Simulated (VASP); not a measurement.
Here is a VASP 6.6.1 calculation.

The input INCAR:

```
SYSTEM = RaB
PREC = Accurate ; ENCUT = 520
EDIFF = 1E-6 ; ISMEAR = 0
SIGMA = 0.05 ; LREAL = .False.
LASPH = .True. ; NELM = 60
ALGO = Normal ; ISIF = 2
LWAVE = .False. ; LCHARG = .False.
GGA = PS ; NBANDS = 14
```

Contents of KPOINTS:

```
Automatic mesh
0
Gamma
  8 8 8
  0 0 0
```

The input POSCAR:

```
RaB
1.0
    0.0000000000      3.1139538081      3.1139538081
    3.1139538081      0.0000000000      3.1139538081
    3.1139538081      3.1139538081      0.0000000000
Ra B
1 1
Direct
    0.5000000000      0.5000000000      0.5000000000
    0.0000000000      0.0000000000      0.0000000000
```

Potentials or basis: VASP PAW PBE potentials, release 64 (Ra_sv, B).

The run is started by

```bash
$ cat potpaw_PBE.64/Ra_sv/POTCAR potpaw_PBE.64/B/POTCAR > POTCAR
$ mpirun -np 1 vasp_std > vasp.out
```

Predict the band gap on the k mesh.

zero (an odd number of electrons rules out a gap without spin polarisation).

Estimate the pressure.

-0.9 GPa.

Caveat: the PAW data sets were made with another functional, which shifts forces and pressure a little; spin-orbit coupling is left out, which moves the levels of the heavy elements; an odd number of electrons without spin polarisation forces a metal; a magnetic or distorted state may lie lower.

The PBEsol single point behind this (2 atoms in its input) needed 13 s (wall time) on one MPI rank of Intel Xeon 6975P-C (Granite Rapids). The host was shared, so the time is rough.
